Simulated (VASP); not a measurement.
The system is Lu3AlN4.

```
Lu Al N
1.0
     3.32376    0.00000    0.00000
     0.00000    3.32376    0.00000
     0.00000    0.00000    9.33319
Lu Al N
3 1 4
Cartesian
  1.6619 1.6619 6.9769
  0.0000 0.0000 4.6666
  1.6619 1.6619 2.3563
  0.0000 0.0000 0.0000
  0.0000 0.0000 2.3492
  1.6619 1.6619 0.0000
  0.0000 0.0000 6.9840
  1.6619 1.6619 4.6666
```

The cell was generated, and may not be a known phase.

```yaml
Program: VASP 6.6.1
Task: relaxation of cell and atoms
Functional: PBE
Potentials_or_basis: VASP PAW PBE potentials, release 64 (Lu, Al, N)
Cutoff: 600 eV
k_mesh: 4 × 4 × 2
Occupations: gaussian, width 0.15 eV
Spin: no spin polarisation
```

At the start: pressure -3.0 GPa; volume 12.89 Å³/atom.

Q: Where does the relaxation end?

A: Over 8 steps the energy falls by 53.8 meV/atom and the volume is 12.59 Å³/atom (-2.3 %); space group P4/mmm (No. 123, to 0.1 Å) before and after.

Step by step:
| step | energy change (eV) | largest force (eV/Å) | pressure (GPa) | volume (Å³) |
| --- | --- | --- | --- | --- |
| 1 | 0.0000 | 1.4012 | -3.04 | 103.11 |
| 2 | -0.2121 | 1.0469 | 2.62 | 99.51 |
| 3 | -0.2251 | 1.1014 | 4.72 | 98.39 |
| 4 | -0.3606 | 0.7610 | 1.87 | 99.93 |
| 5 | -0.3972 | 0.7328 | -0.10 | 101.32 |
| 6 | -0.4285 | 0.0285 | -0.75 | 101.43 |
| 7 | -0.4285 | 0.0232 | -0.76 | 101.43 |
| 8 | -0.4305 | 0.0109 | 0.48 | 100.72 |

Final structure:
```yaml
crystal:
  lattice:
    - [3.31698, 0.00000, 0.00000]
    - [0.00000, 3.31698, 0.00000]
    - [0.00000, 0.00000, 9.15399]
  atoms:
    - { symbol: Lu, position: [0.50000, 0.50000, 0.76287] }
    - { symbol: Lu, position: [0.00000, 0.00000, 0.50000] }
    - { symbol: Lu, position: [0.50000, 0.50000, 0.23713] }
    - { symbol: Al, position: [0.00000, 0.00000, 0.00000] }
    - { symbol: N, position: [0.00000, 0.00000, 0.22997] }
    - { symbol: N, position: [0.50000, 0.50000, 0.00000] }
    - { symbol: N, position: [0.00000, 0.00000, 0.77003] }
    - { symbol: N, position: [0.50000, 0.50000, 0.50000] }
```

Caveat: the k points lie up to 0.47 Å⁻¹ apart in the final cell.

The PBE cell relaxation behind this (8 atoms in its input) needed 18 min of wall time on one MPI rank of virtual AMD Turin. Command: `mpirun -np 1 vasp_std > vasp.out`. The host was shared with other jobs.
